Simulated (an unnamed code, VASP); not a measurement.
# One calculation of Au, two programs

The input INCAR:

```
SYSTEM = Au
  PREC = Accurate
  ENCUT = 520
  EDIFF = 1E-7
  ISMEAR = 0
  SIGMA = 0.15
  LREAL = .FALSE.
  LASPH = .TRUE.
  NELM = 100
  ALGO = Fast
  ISIF = 2
  LWAVE = .FALSE.
  LCHARG = .TRUE.
  GGA = PS
  LELF = .TRUE.
  LVHAR = .TRUE.
  NBANDS = 54
```

The input KPOINTS:

```
Automatic mesh
0
G
  10 10 10
  0 0 0
```

The input POSCAR:

```
Au
1.0
   -3.3145380000      3.3145380000     -3.3145380000
    3.3145380000     -3.3145380000     -3.3145380000
   -3.3145380000     -3.3145380000      3.3145380000
Au
8
Direct
    0.5000000000      0.5000000000      0.4608078681
    0.5000000000      0.5000000000      0.0000000000
    0.0000000000      0.5000000000      0.5000000000
    0.0000000000      0.5000000000      0.0000000000
    0.5000000000      0.0000000000      0.5000000000
    0.5000000000      0.0000000000      0.0000000000
    0.0000000000      0.0000000000      0.5000000000
    0.0000000000      0.0000000000      0.0000000000
```

Input for the unnamed code:

```yaml
crystal:
  lattice:
    - [-3.314538, 3.314538, -3.314538]
    - [3.314538, -3.314538, -3.314538]
    - [-3.314538, -3.314538, 3.314538]
  atoms:
    - { symbol: Au, position: [0.5, 0.5, 0.4608078681] }
    - { symbol: Au, position: [0.5, 0.5, 0.0] }
    - { symbol: Au, position: [0.0, 0.5, 0.5] }
    - { symbol: Au, position: [0.0, 0.5, 0.0] }
    - { symbol: Au, position: [0.5, 0.0, 0.5] }
    - { symbol: Au, position: [0.5, 0.0, 0.0] }
    - { symbol: Au, position: [0.0, 0.0, 0.5] }
    - { symbol: Au, position: [0.0, 0.0, 0.0] }
basis:
  ecutwfc: 420
kpoints:
  mp_grid: { grid: [10, 10, 10] }
hamiltonian:
  xc: pbesol
scf:
  occupations: { method: gaussian, width: 0.15 }
output:
  forces: true
  stress: true
  eigenvalues: true
```

Alike in both runs: task single point; functional PBEsol; k mesh 10 × 10 × 10; occupations gaussian, width 0.15 eV; no spin polarisation.

```csv
,VASP,unnamed code
version,VASP 6.6.1,unnamed code
potentials or method,"VASP PAW PBE potentials, release 64 (Au)","scalar-relativistic, plane waves, PAW"
plane-wave cutoff (eV),520,420
valence electrons in the cell,88,152
```

The unnamed code gave:

| Property | Result |
| --- | --- |
| gap on the k mesh at the Fermi level (eV) | none |
| pressure (GPa) | -8.5 |
| traceless stress, the component that is largest in VASP (GPa) | 0.44 |
| rms of the force components (eV/Å) | 0.375 |

Task: Which values does VASP return?

Result: gap on the k mesh at the Fermi level (eV): none; pressure (GPa): -8.8; traceless stress, the component that is largest in VASP (GPa): 0.44; rms of the force components (eV/Å): 0.372.

VASP's potentials were made for PBE, not for PBEsol. Atom by atom the forces differ by 0.003 eV/Å (rms over components). A gap of «none» marks a metal or a gap that the smearing closes. With one functional, cell and mesh, what is left measures potentials, basis and numerics. VASP's potentials hold 88 valence electrons a cell and the unnamed code's 152, so a difference there can come from the potentials and not from the codes.

Spin-orbit coupling is off throughout.

How long it took:

|  | unnamed code | VASP |
| --- | --- | --- |
| wall time | 64 s | not given |
| run on | 2 threads | 1 core |
| processor | Arm Neoverse V1 | Intel Xeon 6975P-C (Granite Rapids) |
| launch command | `dft run input.yaml --threads 2 --pin off --max-ram 5120MiB --backend cpu --events-out ev --progress --plain --runs-dir out` | `mpirun -np 1 vasp_std > vasp.out` |

Each run was timed once on a host shared with other jobs, which can slow it. A run may also have computed things that aren't shown. The unnamed code was a development build. These times show the scale of the cost.
